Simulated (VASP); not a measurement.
Here is a VASP 6.6.1 calculation.

File INCAR:

```
PREC = Accurate
ENCUT = 690
EDIFF = 1E-6
ISMEAR = 0
SIGMA = 0.1
LREAL = False
LASPH = True
NELM = 120
ALGO = Normal
ISIF = 2
LWAVE = False
LCHARG = True
GGA = PE
LELF = True
LVHAR = True
NBANDS = 23
GGA_COMPAT = False
```

Contents of KPOINTS:

```
regular mesh
0
Gamma
  21 21 12
```

POSCAR

```
Fe
1.0
    2.5099859294      0.0000000000      0.0000000000
   -1.2549929647      2.1737115780      0.0000000000
    0.0000000000      0.0000000000      3.9628045648
Fe
2
Direct
    0.3333333333      0.6666666667      0.2500000000
    0.6666666667      0.3333333333      0.7500000000
```

Potentials or basis: VASP PAW PBE potentials, release 64 (Fe_sv).

Run with:

```bash
$ cat potpaw_PBE.64/Fe_sv/POTCAR > POTCAR
$ mpirun -np 1 vasp_std > vasp.out
```

(1) Estimate the band gap on the k mesh.

(2) What does it give for the pressure?

Answers

(1) zero (bands 16 and 17 overlap by 1.73 eV).

(2) -16.4 GPa.

Caveat: the cell stands under tension; the run has no spin polarisation.

Cost: the PBE single point behind this (2 atoms in its input) took 1.8 min on one MPI rank of AMD EPYC 9R45 (Zen 5). The host was shared with other jobs, which can slow a run.
